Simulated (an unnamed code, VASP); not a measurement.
## Si5C: VASP beside the unnamed code

```
CELL_PARAMETERS angstrom
3.36033 0.00000 0.00000
0.00000 3.49852 0.00000
0.00000 0.00000 7.36915
ATOMIC_POSITIONS crystal
Si 0.50000 0.50000 0.33750
Si 0.00000 0.00000 0.25190
Si 0.50000 0.50000 0.66250
Si 0.00000 0.00000 0.74810
Si 0.50000 0.50000 0.00000
C 0.00000 0.00000 0.00000
```

Change from the starting cell: species swapped into the BaBi5 type (P2/m, No. 10).

Alike in both runs: functional PBE; k mesh 12 × 10 × 6; occupations gaussian, width 0.1 eV; no spin polarisation.

The unnamed code relaxed the structure, and its values are those at the end. VASP's run is a single point on that final structure, the one shown.

|  | VASP | unnamed code |
| --- | --- | --- |
| version | VASP 6.6.1 | unnamed code |
| potentials or method | VASP PAW PBE potentials, release 64 (Si, C) | scalar-relativistic, plane waves, PAW |
| plane-wave cutoff (eV) | 520 | 420 |
| valence electrons in the cell | 24 | 24 |

```csv
,VASP,unnamed code,unnamed code less VASP
gap on the k mesh at the Fermi level (eV),none,none,-
pressure (GPa),-0.1,0.0,+0.06
```

A gap of «none» marks a metal or a gap that the smearing closes.

Cost of the runs:

|  | VASP | unnamed code |
| --- | --- | --- |
| wall time | not given | 26 s |
| run on | 1 core | 1 thread |
| processor | Intel Xeon 6975P-C (Granite Rapids) | AMD EPYC 9B45 (Zen 5) |
| launch command | `mpirun -np 1 vasp_std > vasp.out` | `dft run input.yaml --threads 1 --pin off --max-ram 2560MiB --backend cpu --events-out ev --progress --plain --runs-dir out` |

Each time is that of a single run on a shared host, so it is rough. The unnamed code's time covers its whole relaxation, of 6 steps. The unnamed code was a development build. These times show the scale of the cost.
